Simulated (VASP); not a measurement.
# Al (Fm-3m) in VASP: further runs

The runs below take Al through single point, relaxation of cell and atoms, with PBE+D3(BJ).

All numbers are computed with VASP 6.6.1; they aren't measurements. Logs are shortened: lines on timing, memory, paths and dates and some standing lists are left out, and cuts for length are marked.

### Step 1. The cell of the first run

Symmetry: Fm-3m, No. 225, cubic system. Conventional cell: a = 3.988 Å, b = 3.988 Å, c = 3.988 Å, α = 90.00°, β = 90.00°, γ = 90.00°. Within 3.7 Å of Al (site symmetry m-3m) lie 12 Al at 2.82 Å.

### Step 2. Single point, PBE+D3(BJ)

File INCAR:

```
ALGO     = Normal         # electronic algorithm
EDIFF    = 1E-6           # SCF threshold, eV
ENCUT    = 500            # plane-wave cutoff, eV
GGA      = PE             # functional
GGA_COMPAT= False        
ISIF     = 2              # what is computed and relaxed
ISMEAR   = 0              # smearing method
IVDW     = 12             # dispersion correction
LASPH    = True           # aspherical terms in the spheres
LCHARG   = False          # write CHGCAR
LREAL    = False          # projectors in reciprocal space
LWAVE    = False          # write WAVECAR
NBANDS   = 8              # bands
NELM     = 120            # most SCF steps
PREC     = Accurate       # precision mode
SIGMA    = 0.1            # smearing width, eV
```

File KPOINTS:

```
k-points
0
Gamma
  8 8 8
```

File POSCAR:

```
Al
1.0
    0.0000000000      1.9939041449      1.9939041449
    1.9939041449      0.0000000000      1.9939041449
    1.9939041449      1.9939041449      0.0000000000
Al
1
Direct
    0.0000000000      0.0000000000      0.0000000000
```

Potentials or basis: VASP PAW PBE potentials, release 64 (Al).

On the command line:

```bash
$ cat potpaw_PBE.64/Al/POTCAR > POTCAR
$ mpirun -np 1 vasp_std > vasp.out
```

OUTCAR:

```text
EDIFF = 1E-6
   ENCUT = 500
   GGA = PE
   ISIF = 2
   ISMEAR = 0
   IVDW = 12
   LASPH = True
   LREAL = False
   NELM = 120
   PREC = Accurate
 IVDW          = 12

 ion  position               nearest neighbor table
   1  0.000  0.000  0.000-

  LATTYP: Found a face centered cubic cell.
 ALAT       =     3.9878082898

  Lattice vectors:

 A1 = (   0.0000000000,   1.9939041449,   1.9939041449)
 A2 = (   1.9939041449,   0.0000000000,   1.9939041449)
 A3 = (   1.9939041449,   1.9939041449,   0.0000000000)

Analysis of symmetry for initial positions (statically):
=====================================================================
 Subroutine PRICEL returns:
 Original cell was already a primitive cell.

 Routine SETGRP: Setting up the symmetry group for a
 face centered cubic supercell.

 Subroutine GETGRP returns: Found 48 space group operations
 (whereof 48 operations were pure point group operations)
 out of a pool of 48 trial point group operations.

The static configuration has the point symmetry O_h .

Analysis of symmetry for dynamics (positions and initial velocities):
=====================================================================
 Subroutine PRICEL returns:
 Original cell was already a primitive cell.

 Routine SETGRP: Setting up the symmetry group for a
 face centered cubic supercell.

 Subroutine GETGRP returns: Found 48 space group operations
 (whereof 48 operations were pure point group operations)
 out of a pool of 48 trial point group operations.

The dynamic configuration has the point symmetry O_h .

 Subroutine INISYM returns: Found 48 space group operations
 (whereof 48 operations are pure point group operations),
 and found     1 'primitive' translations

----------------------------------------------------------------------------------------

                                     Primitive cell

  volume of cell :      15.8541

  direct lattice vectors                    reciprocal lattice vectors
     0.000000000  1.993904145  1.993904145    -0.250764311  0.250764311  0.250764311
     1.993904145  0.000000000  1.993904145     0.250764311 -0.250764311  0.250764311
     1.993904145  1.993904145  0.000000000     0.250764311  0.250764311 -0.250764311

  length of vectors
     2.819806284  2.819806284  2.819806284     0.434336528  0.434336528  0.434336528

  position of ions in fractional coordinates (direct lattice)
     0.000000000  0.000000000  0.000000000

  ion indices of the primitive-cell ions
   primitive index   ion index
                 1           1

----------------------------------------------------------------------------------------

 KPOINTS: k-points

Automatic generation of k-mesh.
 Grid dimensions read from file:
 generate k-points for:    8    8    8

 Generating k-lattice:

  Cartesian coordinates                     Fractional coordinates (reciprocal lattice)
    -0.031345539  0.031345539  0.031345539     0.125000000  0.000000000  0.000000000
     0.031345539 -0.031345539  0.031345539     0.000000000  0.125000000  0.000000000
     0.031345539  0.031345539 -0.031345539     0.000000000  0.000000000  0.125000000

  Length of vectors
     0.054292066  0.054292066  0.054292066

  Shift w.r.t. Gamma in fractional coordinates (k-lattice)
     0.000000000  0.000000000  0.000000000

 Subroutine IBZKPT returns following result:
 ===========================================

 Found     29 irreducible k-points:

 Following reciprocal coordinates:
            Coordinates               Weight
  0.000000  0.000000  0.000000      1.000000
  0.125000  0.000000  0.000000      8.000000
  0.250000  0.000000  0.000000      8.000000
  0.375000  0.000000  0.000000      8.000000
  0.500000  0.000000  0.000000      4.000000
  0.125000  0.125000  0.000000      6.000000
[... 16 lines left out ...]
  0.500000  0.250000  0.125000     48.000000
 -0.375000  0.250000  0.125000     24.000000
 [... further k-points ...]
   k-points           NKPTS =     29   k-points in BZ     NKDIM =     29   number of bands    NBANDS=      8
   number of dos      NEDOS =    301   number of ions     NIONS =      1
   total plane-waves  NPLWV =  13824
   dimension x,y,z NGX =    24 NGY =   24 NGZ =   24
   dimension x,y,z NGXF=    48 NGYF=   48 NGZF=   48
   ions per type =               1
   NGX,Y,Z   is equivalent  to a cutoff of  14.15, 14.15, 14.15 a.u.
   NGXF,Y,Z  is equivalent  to a cutoff of  28.30, 28.30, 28.30 a.u.
 SYSTEM =  unknown system
   PREC   = accura    normal or accurate (medium, high low for compatibility)
   ISTART =      0    job   : 0-new  1-cont  2-samecut
   ICHARG =      2    charge: 1-file 2-atom 10-const
   ISPIN  =      1    spin polarized calculation?
   LNONCOLLINEAR =      F non collinear calculations
   LSORBIT =      F    spin-orbit coupling
   LASPH  =      T    aspherical Exc in radial PAW
   ENCUT  =  500.0 eV  36.75 Ry    6.06 a.u.   5.14  5.14  5.14*2*pi/ulx,y,z
   NELM   =    120;   NELMIN=  2; NELMDL= -5     # of ELM steps
   EDIFF  = 0.1E-05   stopping-criterion for ELM
   LREAL  =      F    real-space projection
   EDIFFG = 0.1E-04   stopping-criterion for IOM
   NSW    =      0    number of steps for IOM
   IBRION =     -1    ionic relax: 0-MD 1-quasi-New 2-CG
   NFREE  =      0    steps in history (QN), initial steepest desc. (CG)
   ISIF   =      2    stress and relaxation
   ISYM   =      2    0-nonsym 1-usesym 2-fastsym
   POTIM  = 0.5000    time-step for ionic-motion
   TEBEG  =    0.0;   TEEND  =   0.0 temperature during run
   PSTRESS=    0.0 pullay stress
   NELECT =       3.0000    total number of electrons
   NUPDOWN=      -1.0000    fix difference up-down
   EMIN   =  10.00;   EMAX   =-10.00  energy-range for DOS
   EFERMI =   0.00;   METHOD = LEGACY
   ISMEAR =     0;   SIGMA  =   0.10  broadening in eV -4-tet -1-fermi 0-gaus
   EFERMI_NEDOS =   21; number of points for ismear=-14 and -15
   IALGO  =     38    algorithm
   IMIX   =      4    mixing-type and parameters
     AMIX     =   0.40;   BMIX     =  1.00
     AMIX_MAG =   1.60;   BMIX_MAG =  1.00
  volume/ion in A,a.u.               =      15.85       106.99
  Fermi-wavevector in a.u.,A,eV,Ry     =   0.939870  1.776096 12.018775  0.883355
  Thomas-Fermi vector in A             =   2.067225
   LORBIT       =      0    0 simple, 1 ext, 2 COOP (PROOUT), +10 PAW based schemes
   GGA     = PE    functional components
   LHFCALC =     F    Hartree Fock is set to
   AEXX    =    0.0000 exact exchange contribution
   IVDW    =    12    specifies the selected vdW correction
   LEPSILON=     F    determine dielectric tensor
   LRPA    =     F    only Hartree local field effects (RPA)
 non-spin polarized calculation
 Gauss-broadening in eV      SIGMA  =   0.10
  energy-cutoff  :      500.00
  volume of cell :       15.85
 maximum number of plane-waves:       415
 NGX is ok and might be reduce to    24
   NGX = 11   NGY = 11   NGZ = 11

 number of electron       3.0000000 magnetization

 Free energy of the ion-electron system (eV)
  ---------------------------------------------------
  ext. energy  EPLUGINS =         0.00000000
  ---------------------------------------------------
  free energy    TOTEN  =        -3.73450775 eV

  energy without entropy =       -3.73141269  energy(sigma->0) =       -3.73296022

 E-fermi :   8.4727     XC(G=0): -10.3409

 val. band max:        8.1009381662   @ k =  -0.3750   0.3750   0.0000
 cond. band min:       8.5207643097   @ k =  -0.2500   0.5000   0.2500
 fundamental gap:      0.4198261434
 Fermi energy:         8.4726722465

 k-point     1 :       0.0000    0.0000    0.0000
  band No.  band energies     occupation
      1      -2.9891      2.00000
      2      21.2677      0.00000
      3      21.2677      0.00000
      4      21.2677      0.00000
      5      23.0678      0.00000
      6      23.0678      0.00000
      7      23.0678      0.00000
      8      25.1836      0.00000

 k-point     2 :       0.1250    0.0000    0.0000
  band No.  band energies     occupation
      1      -2.5535      2.00000
      2      16.9318      0.00000
      3      20.3838      0.00000
      4      20.3838      0.00000
      5      23.5588      0.00000
      6      24.5874      0.00000
      7      24.5874      0.00000
      8      26.4630      0.00000

 k-point     3 :       0.2500    0.0000    0.0000
  band No.  band energies     occupation
      1      -1.2549      2.00000
      2      11.9454      0.00000
      3      19.6235      0.00000
      4      19.6235      0.00000
      5      23.1588      0.00000
      6      23.5733      0.00000
      7      23.5733      0.00000
      8      27.6668      0.00000

 k-point     4 :       0.3750    0.0000    0.0000
  band No.  band energies     occupation
      1       0.8824      2.00000
      2       7.5395      2.00000
      3      19.5338      0.00000
      4      19.5338      0.00000
      5      21.5317      0.00000
      6      21.5317      0.00000
      7      23.2131      0.00000
      8      25.5678      0.00000

 k-point     5 :       0.5000    0.0000    0.0000
  band No.  band energies     occupation
      1       3.6702      2.00000
      2       3.9906      2.00000
      3      20.0706      0.00000
      4      20.0706      0.00000
      5      20.2687      0.00000
      6      20.2687      0.00000
      7      23.8112      0.00000
      8      24.2342      0.00000
[... 177 lines left out ...]
 k-point    22 :       0.3750    0.2500    0.1250
  band No.  band energies     occupation
      1      -0.1111      2.00000
      2      12.3310      0.00000
      3      13.8620      0.00000
      4      17.4548      0.00000
      5      20.8269      0.00000
      6      22.8223      0.00000
      7      25.8094      0.00000
      8      29.2564      0.00000

 k-point    23 :       0.5000    0.2500    0.1250
  band No.  band energies     occupation
      1       2.0066      2.00000
      2       8.5576      0.22961
      3      13.1300      0.00000
      4      15.2801      0.00000
      5      21.5277      0.00000
      6      23.6864      0.00000
      7      25.8992      0.00000
      8      29.9612      0.00000

 k-point    24 :      -0.3750    0.2500    0.1250
  band No.  band energies     occupation
      1       4.7420      2.00000
      2       5.1057      2.00000
      3      13.4661      0.00000
      4      14.1226      0.00000
      5      22.1181      0.00000
      6      22.4773      0.00000
      7      29.3258      0.00000
      8      29.5745      0.00000

 [... further k-points ...]

------------------------ aborting loop because EDIFF is reached ----------------------------------------

 Edisp (eV)   -0.35059

 E8    (eV) :    -0.1569

  FORCE on cell =-STRESS in cart. coord.  units (eV):
  Direction    XX          YY          ZZ          XY          YZ          ZX
  --------------------------------------------------------------------------------------
  -------------------------------------------------------------------------------------
  Total      -0.01231    -0.01231    -0.01231     0.00000    -0.00000     0.00000
  in kB      -1.24360    -1.24360    -1.24360     0.00000    -0.00000     0.00000
  external pressure =       -1.24 kB  Pullay stress =        0.00 kB

 VOLUME and BASIS-vectors are now :
 -----------------------------------------------------------------------------
  energy-cutoff  :      500.00
  volume of cell :       15.85
      direct lattice vectors                 reciprocal lattice vectors
     0.000000000  1.993904145  1.993904145    -0.250764311  0.250764311  0.250764311
     1.993904145  0.000000000  1.993904145     0.250764311 -0.250764311  0.250764311
     1.993904145  1.993904145  0.000000000     0.250764311  0.250764311 -0.250764311

 POSITION                                       TOTAL-FORCE (eV/Angst)
 -----------------------------------------------------------------------------------
      0.00000      0.00000      0.00000         0.000000      0.000000      0.000000
 -----------------------------------------------------------------------------------
    total drift:                                0.000000     -0.000000     -0.000000

  FREE ENERGIE OF THE ION-ELECTRON SYSTEM (eV)
  ---------------------------------------------------
  free  energy   TOTEN  =        -4.0850967026 eV

  energy  without entropy=       -4.0820016488  energy(sigma->0) =       -4.08354918
```

It took 6.5 s on 1 thread of Intel Xeon 8259CL, shared host; peak memory 0.14 GiB.

What came out:

```yaml
Free_energy: -4.0851 eV
Pressure: -0.1 GPa
Dispersion_energy_per_atom: -0.351 eV
```

Caveat: pairwise dispersion overbinds metals, which lowers pressure and volume.

[end of part 1 of 2]
